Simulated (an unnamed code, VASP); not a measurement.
**One calculation of ScAl2, two programs**

```
Sc Al
1.0
    -1.43066    1.43066    6.06979
     1.43066   -1.43066    6.06979
     1.43066    1.43066   -6.06979
Sc Al
1 2
Direct
  0.00000 0.00000 0.00000
  0.66667 0.66667 0.00000
  0.33333 0.33333 0.00000
```

Alike in both runs: task single point; functional PBE; k mesh 8 × 8 × 8; occupations gaussian, width 0.1 eV; no spin polarisation.

```csv
,VASP,unnamed code
version,VASP 6.6.1,unnamed code
potentials or method,"VASP PAW PBE potentials, release 64 (Sc_sv, Al), cutoff 520 eV","scalar-relativistic, plane waves, PAW"
valence electrons in the cell,17,17
```

|  | VASP | unnamed code | unnamed code less VASP |
| --- | --- | --- | --- |
| gap on the k mesh at the Fermi level (eV) | none | none | - |
| pressure (GPa) | 10.8 | 10.8 | -0.08 |
| traceless stress, the component that is largest in VASP (GPa) | -2.34 | -2.34 | -0.007 |
| rms of the force components (eV/Å) | 0.399 | 0.392 | -0.0068 |

Atom by atom the forces differ by 0.007 eV/Å (rms over components). A gap of «none» marks a metal or a gap that the smearing closes.

The k mesh is coarse, so the values compare programs but aren't converged.

Time and hardware:

- unnamed code: 3.9 s of wall time on 1 thread of an Intel Xeon at 2.5 GHz (Skylake/Cascade Lake), started by `dft run input.yaml --threads 1 --pin off --max-ram 2560MiB --backend cpu --events-out ev --progress --plain --runs-dir out`.

Each time is that of a single run on a shared host, so it is rough. A time includes anything else that the run computed. The unnamed code was a development build. These times show the scale of the cost.
